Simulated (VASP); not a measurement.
# Pt (Pm-3m) in VASP: notebook

Runs on Pt. Level: PBE. Tasks: single point, relaxation of cell and atoms.

Program: VASP 6.6.1. These are calculated values, not measurements. Logs are shortened: lines on timing, memory, paths and dates and some standing lists are left out, and cuts for length are marked.

## Step 1: The cell of the first run

The structure is cubic, space group Pm-3m (No. 221). Conventional cell: a = 2.625 Å, b = 2.625 Å, c = 2.625 Å, α = 90.00°, β = 90.00°, γ = 90.00°. Within 3.5 Å of Pt (site symmetry m-3m) lie 6 Pt at 2.62 Å.

This isn't the form of Pt at room conditions, which is fcc.

## Step 2: Single point, PBE

File INCAR:

```
PREC = Accurate ; ENCUT = 500
EDIFF = 1E-6 ; ISMEAR = -1
SIGMA = 0.08 ; LREAL = False
LASPH = True ; NELM = 120
ALGO = Normal ; ISIF = 2
LWAVE = False ; LCHARG = True
GGA = PE ; LELF = True
LVHAR = True ; NBANDS = 11
GGA_COMPAT = False
```

File KPOINTS:

```
regular mesh
0
Gamma
  12 12 12
```

File POSCAR:

```
Pt
1.0
    2.6248497688      0.0000000000      0.0000000000
    0.0000000000      2.6248497688      0.0000000000
    0.0000000000      0.0000000000      2.6248497688
Pt
1
Direct
    0.0000000000      0.0000000000      0.0000000000
```

Potentials or basis: VASP PAW PBE potentials, release 64 (Pt).

On the command line:

```
$ cat potpaw_PBE.64/Pt/POTCAR > POTCAR
$ mpirun -np 1 vasp_std > vasp.out
```

OUTCAR:

```text
PREC = Accurate
   ENCUT = 500
   EDIFF = 1E-6
   ISMEAR = -1
   LREAL = False
   LASPH = True
   NELM = 120
   ISIF = 2
   GGA = PE

 ion  position               nearest neighbor table
   1  0.000  0.000  0.000-

  LATTYP: Found a simple cubic cell.
 ALAT       =     2.6248497688

  Lattice vectors:

 A1 = (   2.6248497688,   0.0000000000,   0.0000000000)
 A2 = (   0.0000000000,   2.6248497688,   0.0000000000)
 A3 = (   0.0000000000,   0.0000000000,   2.6248497688)

Analysis of symmetry for initial positions (statically):
=====================================================================
 Subroutine PRICEL returns:
 Original cell was already a primitive cell.

 Routine SETGRP: Setting up the symmetry group for a
 simple cubic supercell.

 Subroutine GETGRP returns: Found 48 space group operations
 (whereof 48 operations were pure point group operations)
 out of a pool of 48 trial point group operations.

The static configuration has the point symmetry O_h .

Analysis of symmetry for dynamics (positions and initial velocities):
=====================================================================
 Subroutine PRICEL returns:
 Original cell was already a primitive cell.

 Routine SETGRP: Setting up the symmetry group for a
 simple cubic supercell.

 Subroutine GETGRP returns: Found 48 space group operations
 (whereof 48 operations were pure point group operations)
 out of a pool of 48 trial point group operations.

The dynamic configuration has the point symmetry O_h .

 Subroutine INISYM returns: Found 48 space group operations
 (whereof 48 operations are pure point group operations),
 and found     1 'primitive' translations

----------------------------------------------------------------------------------------

                                     Primitive cell

  volume of cell :      18.0848

  direct lattice vectors                    reciprocal lattice vectors
     2.624849769  0.000000000  0.000000000     0.380974184  0.000000000  0.000000000
     0.000000000  2.624849769  0.000000000     0.000000000  0.380974184  0.000000000
     0.000000000  0.000000000  2.624849769     0.000000000  0.000000000  0.380974184

  length of vectors
     2.624849769  2.624849769  2.624849769     0.380974184  0.380974184  0.380974184

  position of ions in fractional coordinates (direct lattice)
     0.000000000  0.000000000  0.000000000

  ion indices of the primitive-cell ions
   primitive index   ion index
                 1           1

----------------------------------------------------------------------------------------

 KPOINTS: regular mesh

Automatic generation of k-mesh.
 Grid dimensions read from file:
 generate k-points for:   12   12   12

 Generating k-lattice:

  Cartesian coordinates                     Fractional coordinates (reciprocal lattice)
     0.031747849  0.000000000  0.000000000     0.083333333  0.000000000  0.000000000
     0.000000000  0.031747849  0.000000000     0.000000000  0.083333333  0.000000000
     0.000000000  0.000000000  0.031747849     0.000000000  0.000000000  0.083333333

  Length of vectors
     0.031747849  0.031747849  0.031747849

  Shift w.r.t. Gamma in fractional coordinates (k-lattice)
     0.000000000  0.000000000  0.000000000

 Subroutine IBZKPT returns following result:
 ===========================================

 Found     84 irreducible k-points:

 Following reciprocal coordinates:
            Coordinates               Weight
  0.000000  0.000000  0.000000      1.000000
  0.083333  0.000000  0.000000      6.000000
  0.166667  0.000000  0.000000      6.000000
  0.250000  0.000000  0.000000      6.000000
  0.333333  0.000000  0.000000      6.000000
  0.416667  0.000000  0.000000      6.000000
[... 16 lines left out ...]
  0.333333  0.333333  0.000000     12.000000
  0.416667  0.333333  0.000000     24.000000
 [... further k-points ...]
   k-points           NKPTS =     84   k-points in BZ     NKDIM =     84   number of bands    NBANDS=     11
   number of dos      NEDOS =    301   number of ions     NIONS =      1
   total plane-waves  NPLWV =   8000
   dimension x,y,z NGX =    20 NGY =   20 NGZ =   20
   dimension x,y,z NGXF=    40 NGYF=   40 NGZF=   40
   ions per type =               1
   NGX,Y,Z   is equivalent  to a cutoff of  12.67, 12.67, 12.67 a.u.
   NGXF,Y,Z  is equivalent  to a cutoff of  25.33, 25.33, 25.33 a.u.
 SYSTEM =  unknown system
   PREC   = accura    normal or accurate (medium, high low for compatibility)
   ISTART =      0    job   : 0-new  1-cont  2-samecut
   ICHARG =      2    charge: 1-file 2-atom 10-const
   ISPIN  =      1    spin polarized calculation?
   LNONCOLLINEAR =      F non collinear calculations
   LSORBIT =      F    spin-orbit coupling
   LASPH  =      T    aspherical Exc in radial PAW
   ENCUT  =  500.0 eV  36.75 Ry    6.06 a.u.   4.79  4.79  4.79*2*pi/ulx,y,z
   NELM   =    120;   NELMIN=  2; NELMDL= -5     # of ELM steps
   EDIFF  = 0.1E-05   stopping-criterion for ELM
   LREAL  =      F    real-space projection
   EDIFFG = 0.1E-04   stopping-criterion for IOM
   NSW    =      0    number of steps for IOM
   IBRION =     -1    ionic relax: 0-MD 1-quasi-New 2-CG
   NFREE  =      0    steps in history (QN), initial steepest desc. (CG)
   ISIF   =      2    stress and relaxation
   ISYM   =      2    0-nonsym 1-usesym 2-fastsym
   POTIM  = 0.5000    time-step for ionic-motion
   TEBEG  =    0.0;   TEEND  =   0.0 temperature during run
   PSTRESS=    0.0 pullay stress
   NELECT =      10.0000    total number of electrons
   NUPDOWN=      -1.0000    fix difference up-down
   EMIN   =  10.00;   EMAX   =-10.00  energy-range for DOS
   EFERMI =   0.00;   METHOD = LEGACY
   ISMEAR =    -1;   SIGMA  =   0.08  broadening in eV -4-tet -1-fermi 0-gaus
   EFERMI_NEDOS =   21; number of points for ismear=-14 and -15
   IALGO  =     38    algorithm
   IMIX   =      4    mixing-type and parameters
     AMIX     =   0.40;   BMIX     =  1.00
     AMIX_MAG =   1.60;   BMIX_MAG =  1.00
  volume/ion in A,a.u.               =      18.08       122.04
  Fermi-wavevector in a.u.,A,eV,Ry     =   1.343704  2.539233 24.565881  1.805541
  Thomas-Fermi vector in A             =   2.471757
   LORBIT       =      0    0 simple, 1 ext, 2 COOP (PROOUT), +10 PAW based schemes
   GGA     = PE    functional components
   LHFCALC =     F    Hartree Fock is set to
   AEXX    =    0.0000 exact exchange contribution
   IVDW    =     0    specifies the selected vdW correction
   LEPSILON=     F    determine dielectric tensor
   LRPA    =     F    only Hartree local field effects (RPA)
 non-spin polarized calculation
  energy-cutoff  :      500.00
  volume of cell :       18.08
 maximum number of plane-waves:       480
 NGX is ok and might be reduce to    20

 number of electron      10.0000002 magnetization

 Free energy of the ion-electron system (eV)
  ---------------------------------------------------
  ext. energy  EPLUGINS =         0.00000000
  ---------------------------------------------------
  free energy    TOTEN  =        -5.66568290 eV

  energy without entropy =       -5.63759538  energy(sigma->0) =       -5.65163914

 E-fermi :   8.1268     XC(G=0): -12.2672

 val. band max:        8.1160785282   @ k =   0.5000   0.1667   0.0000
 cond. band min:       8.1342097067   @ k =   0.4167   0.0833   0.0833
 fundamental gap:      0.0181311785
 Fermi energy:         8.1267726291

 k-point     1 :       0.0000    0.0000    0.0000
  band No.  band energies     occupation
      1      -0.1872      2.00000
      2       2.5720      2.00000
      3       2.5720      2.00000
      4       8.4589      0.03100
      5       8.4589      0.03100
      6       8.4589      0.03100
      7      23.3451      0.00000
      8      23.3451      0.00000
      9      23.3451      0.00000
     10      29.0342      0.00000
     11      31.7318      0.00000

 k-point     2 :       0.0833    0.0000    0.0000
  band No.  band energies     occupation
      1       0.0070      2.00000
      2       2.6079      2.00000
      3       2.7460      2.00000
      4       8.2859      0.24073
      5       8.2859      0.24072
      6       8.4724      0.02623
      7      22.0471      0.00000
      8      23.6907      0.00000
      9      23.6907      0.00000
     10      29.7849      0.00000
     11      30.6212      0.00000

 k-point     3 :       0.1667    0.0000    0.0000
  band No.  band energies     occupation
      1       0.5238      2.00000
      2       2.7075      2.00000
      3       3.2928      2.00000
      4       7.8425      1.94432
      5       7.8425      1.94432
      6       8.5097      0.01655
      7      19.6734      0.00000
      8      24.6319      0.00000
      9      24.6319      0.00000
     10      28.7771      0.00000
     11      30.2225      0.00000

 k-point     4 :       0.2500    0.0000    0.0000
  band No.  band energies     occupation
      1       1.1888      2.00000
      2       2.8475      2.00000
      3       4.2575      2.00000
      4       7.2934      1.99994
      5       7.2934      1.99994
      6       8.5610      0.00875
      7      17.2786      0.00000
      8      25.9462      0.00000
      9      25.9462      0.00000
     10      27.0912      0.00000
     11      30.0213      0.00000
[... 239 lines left out ...]
 k-point    22 :       0.5000    0.2500    0.0000
  band No.  band energies     occupation
      1       3.1724      2.00000
      2       3.7152      2.00000
      3       5.4436      2.00000
      4       6.5280      2.00000
      5       7.6160      1.99663
      6      10.6540      0.00000
      7      12.6929      0.00000
      8      23.0841      0.00000
      9      24.0393      0.00000
     10      27.4645      0.00000
     11      33.0614      0.00000

 k-point    23 :       0.3333    0.3333    0.0000
  band No.  band energies     occupation
      1       3.0149      2.00000
      2       3.5713      2.00000
      3       6.6851      2.00000
      4       7.0025      2.00000
      5       7.1237      1.99999
      6       7.9080      1.87811
      7      16.4717      0.00000
      8      19.4071      0.00000
      9      25.3060      0.00000
     10      29.8355      0.00000
     11      31.4882      0.00000

 k-point    24 :       0.4167    0.3333    0.0000
  band No.  band energies     occupation
      1       3.0749      2.00000
      2       3.3716      2.00000
      3       6.7375      2.00000
      4       7.1334      1.99999
      5       7.1661      1.99999
      6       9.7582      0.00000
      7      14.6241      0.00000
      8      19.9862      0.00000
      9      23.8107      0.00000
     10      28.8530      0.00000
     11      31.7163      0.00000

 [... further k-points ...]

------------------------ aborting loop because EDIFF is reached ----------------------------------------

  FORCE on cell =-STRESS in cart. coord.  units (eV):
  Direction    XX          YY          ZZ          XY          YZ          ZX
  --------------------------------------------------------------------------------------
  -------------------------------------------------------------------------------------
  Total       -0.0498577     -0.0498577     -0.0498577     -0.0000000      0.0000000     -0.0000000
  in kB       -4.4170205     -4.4170205     -4.4170205     -0.0000000      0.0000000     -0.0000000
  external PRESSURE =      -4.4170205 kB  Pullay stress =       0.0000000 kB

 VOLUME and BASIS-vectors are now :
 -----------------------------------------------------------------------------
  energy-cutoff  :      500.00
  volume of cell :       18.08
      direct lattice vectors                 reciprocal lattice vectors
     2.624849769  0.000000000  0.000000000     0.380974184  0.000000000  0.000000000
     0.000000000  2.624849769  0.000000000     0.000000000  0.380974184  0.000000000
     0.000000000  0.000000000  2.624849769     0.000000000  0.000000000  0.380974184

 POSITION                                       TOTAL-FORCE (eV/Angst)
 -----------------------------------------------------------------------------------
      0.00000      0.00000      0.00000         0.000000      0.000000      0.000000
 -----------------------------------------------------------------------------------
    total drift:                               -0.000000      0.000000      0.000000

  FREE ENERGIE OF THE ION-ELECTRON SYSTEM (eV)
  ---------------------------------------------------
  free  energy   TOTEN  =        -5.6656829027 eV

  energy  without entropy=       -5.6375953756  energy(sigma->0) =       -5.65163914
```

Wall time 9.8 s (1 thread of Intel Xeon (Emerald Rapids), shared host); peak memory 0.14 GiB.

What came out:

| Property | Result |
| --- | --- |
| Free energy | -5.6657 eV |
| Pressure | -0.4 GPa |
| Band gap on the k mesh | zero (bands 5 and 6 overlap by 2.99 eV) |

Caveat: spin-orbit coupling is left out, which moves the levels of the heavy elements.

## Step 3: Relaxation of cell and atoms, PBE

This run uses another cell than the first one, of 18.16 Å³/atom.

File INCAR:

```
SYSTEM = Pt
ALGO = Normal
EDIFF = 1E-7
EDIFFG = -0.005
ENCUT = 500
GGA = PE
GGA_COMPAT = .FALSE.
IBRION = 2
ISIF = 3
ISMEAR = -1
LASPH = .TRUE.
LCHARG = .FALSE.
LREAL = .FALSE.
LWAVE = .FALSE.
NELM = 120
NELMIN = 4
NSW = 100
PREC = Accurate
SIGMA = 0.08
```

File KPOINTS:

```
k-points
0
G
  12 12 12
  0 0 0
```

File POSCAR:

```
Pt
1.0
    2.6284246800      0.0000000000      0.0000000000
    0.0000000000      2.6284246800      0.0000000000
    0.0000000000      0.0000000000      2.6284246800
Pt
1
Direct
    0.0000000000      0.0000000000      0.0000000000
```

Potentials or basis: VASP PAW PBE potentials, release 64 (Pt).

On the command line:

```
$ cat potpaw_PBE.64/Pt/POTCAR > POTCAR
$ mpirun -np 1 vasp_std > vasp.out
```

Wall time 27 s (1 thread of Intel Xeon (Emerald Rapids), shared host); peak memory 0.14 GiB.

The run converged. Its results:

```
Free energy                           : -5.6658 eV
Relaxed volume                        : 18.04 Å³/atom
Relaxed cell                          : a = 2.623 Å, b = 2.623 Å, c = 2.623 Å, α = 90.00°, β = 90.00°, γ = 90.00°
Space group after relaxing (to 0.1 Å) : Pm-3m (No. 221)
Energy gained by relaxing             : 0.4 meV/atom
Ionic steps                           : 3
Pressure after relaxing               : 0.0 GPa
Band gap on the k mesh                : zero (bands 5 and 6 overlap by 3.01 eV)
```

The path:
```
step  energy change (eV)  largest force (eV/Å)  pressure (GPa)  volume (Å³)
   1              0.0000                0.0000           -1.19        18.16
   2              0.0014                0.0000            2.53        17.81
   3             -0.0004                0.0000            0.01        18.04
```

Final structure:
```
Pt
1.0
     2.62273    0.00000    0.00000
     0.00000    2.62273    0.00000
     0.00000    0.00000    2.62273
Pt
1
Direct
  0.00000 0.00000 0.00000
```

Levels at points of the mesh, in eV from the Fermi level:
| k point | band 1 | band 2 | band 3 | band 4 | band 5 | band 6 | band 7 | band 8 | band 9 |
| --- | --- | --- | --- | --- | --- | --- | --- | --- | --- |
| (0.00, 0.00, 0.00) | -8.34 | -5.57 | -5.57 | 0.33 | 0.33 | 0.33 | 15.23 | 15.23 | 15.23 |
| (0.50, 0.00, 0.00) | -5.73 | -5.00 | -1.80 | -1.80 | -0.43 | 0.54 | 4.47 | 16.55 | 19.56 |
| (0.50, 0.50, 0.00) | -5.73 | -4.55 | -1.40 | -1.40 | 1.95 | 4.53 | 4.53 | 9.52 | 13.43 |
| (0.50, 0.50, 0.50) | -4.74 | -4.74 | -4.74 | 2.09 | 2.09 | 10.04 | 10.04 | 10.04 | 10.05 |

Caveat: spin-orbit coupling is left out, which moves the levels of the heavy elements.
